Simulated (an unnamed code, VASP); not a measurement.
**One calculation of Ta12F, two programs**

INCAR

```
SYSTEM = Ta12F
PREC = Accurate
ENCUT = 520
EDIFF = 1E-6
ISMEAR = 0
SIGMA = 0.1
LREAL = .FALSE.
LASPH = .TRUE.
NELM = 200
ALGO = Normal
ISIF = 2
LWAVE = .FALSE.
LCHARG = .TRUE.
ISPIN = 2
MAGMOM = 0 0 0 0 0 0 0 0 0 0 0 0 1
LORBIT = 11
LMAXMIX = 4
LDIPOL = .TRUE.
IDIPOL = 3
DIPOL = 0.5 0.5 0.313
GGA = CA
LVHAR = .TRUE.
LVACPOTAV = .TRUE.
NBANDS = 86
GGA_COMPAT = .FALSE.
NELMDL = -8
KPAR = 4
```

KPOINTS

```
regular mesh
0
G
  5 5 1
  0 0 0
```

The input POSCAR:

```
Ta12F
1.0
    5.6341016702      0.0000000000      0.0000000000
   -1.8780338901      5.3118819959      0.0000000000
    0.0000000000      0.0000000000     21.4444204585
Ta F
12 1
Direct
    0.2500000000      0.2500000000      0.1865287060
    0.2500000000      0.7500000000      0.1865287060
    0.7500000000      0.2500000000      0.1865287060
    0.7500000000      0.7500000000      0.1865287060
    0.0000000000      0.0000000000      0.2901575821
    0.0000000000      0.5000000000      0.2901575821
    0.5000000000      0.0000000000      0.2901575821
    0.5000000000      0.5000000000      0.2901575821
    0.2500000000      0.2500000000      0.3937817054
    0.2500000000      0.7500000000      0.3937817054
    0.7500000000      0.2500000000      0.3937817054
    0.7500000000      0.7500000000      0.3937817054
    0.5000000000      0.5000000000      0.5817093767
```

Input for the unnamed code:

```yaml
crystal:
  lattice:
    - [5.6341016702, 0.0, 0.0]
    - [-1.8780338901, 5.3118819959, 0.0]
    - [0.0, 0.0, 21.4444204585]
  atoms:
    - { symbol: Ta, position: [0.25, 0.25, 0.186528706] }
    - { symbol: Ta, position: [0.25, 0.75, 0.186528706] }
    - { symbol: Ta, position: [0.75, 0.25, 0.186528706] }
    - { symbol: Ta, position: [0.75, 0.75, 0.186528706] }
    - { symbol: Ta, position: [0.0, 0.0, 0.2901575821] }
    - { symbol: Ta, position: [0.0, 0.5, 0.2901575821] }
    - { symbol: Ta, position: [0.5, 0.0, 0.2901575821] }
    - { symbol: Ta, position: [0.5, 0.5, 0.2901575821] }
    - { symbol: Ta, position: [0.25, 0.25, 0.3937817054] }
    - { symbol: Ta, position: [0.25, 0.75, 0.3937817054] }
    - { symbol: Ta, position: [0.75, 0.25, 0.3937817054] }
    - { symbol: Ta, position: [0.75, 0.75, 0.3937817054] }
    - { symbol: F, position: [0.5, 0.5, 0.5817093767], spin: 1.0 }
basis:
  ecutwfc: 420
kpoints:
  mp_grid: { grid: [5, 5, 1] }
hamiltonian:
  xc: lda
  pseudopotentials: { kind: paw, paw: { folder: soft_1 } }
scf:
  occupations: { method: gaussian, width: 0.1 }
output:
  forces: true
  eigenvalues: true
  populations: true
magnetization:
  spin_polarized: true
efield:
  axis: 3
  dipole_correction: true
  ramp_width: 0.04
```

Alike in both runs: task single point; functional LDA; k mesh 5 × 5 × 1; occupations gaussian, width 0.1 eV; collinear spin.

|  | VASP | unnamed code |
| --- | --- | --- |
| version | VASP 6.6.1 | unnamed code |
| potentials or method | VASP PAW LDA potentials, release 64 (Ta_pv, F) | scalar-relativistic, plane waves, PAW |
| plane-wave cutoff (eV) | 520 | 420 |
| valence electrons in the cell | 139 | 163 |

The unnamed code gave:

* gap on the k mesh at the Fermi level (eV): none
* rms of the force components (eV/Å): 0.114
* net moment per atom (μB): 0.06
* size of the moment on the site where the two differ most (μB): 0.63
* work function, face that differs most (eV): 9.20

Question: Estimate VASP's values.

Answer: gap on the k mesh at the Fermi level (eV): none; rms of the force components (eV/Å): 0.144; net moment per atom (μB): 0.00; size of the moment on the site where the two differ most (μB): 0.00; work function, face that differs most (eV): 9.54.

The unnamed code warns that its potentials were made for another functional, while VASP's fit it. LDA's correlation is that of Perdew and Zunger in VASP and of Perdew and Wang (1992) in the unnamed code. Site moments also hang on the region over which each program counts them. Atom by atom the forces differ by 0.035 eV/Å (rms over components). A gap of «none» marks a metal or a gap that the smearing closes. VASP's potentials hold 139 valence electrons a cell and the unnamed code's 163, so a difference there can come from the potentials and not from the codes. The unnamed code's warnings: vacuum density over bound.

Spin-orbit coupling is off throughout.

Run times:

- unnamed code: 95 s of wall time on 2 threads of an Intel Xeon Platinum 8259CL (Skylake/Cascade Lake), started by `dft run input.yaml --threads 2 --pin off --max-ram 6144MiB --backend cpu --events-out ev --progress --plain --runs-dir out`.

Each time is that of a single run on a host shared with other jobs, which can slow it. A run may also have computed things that aren't shown. The unnamed code was a development build. These times show the scale of the cost.
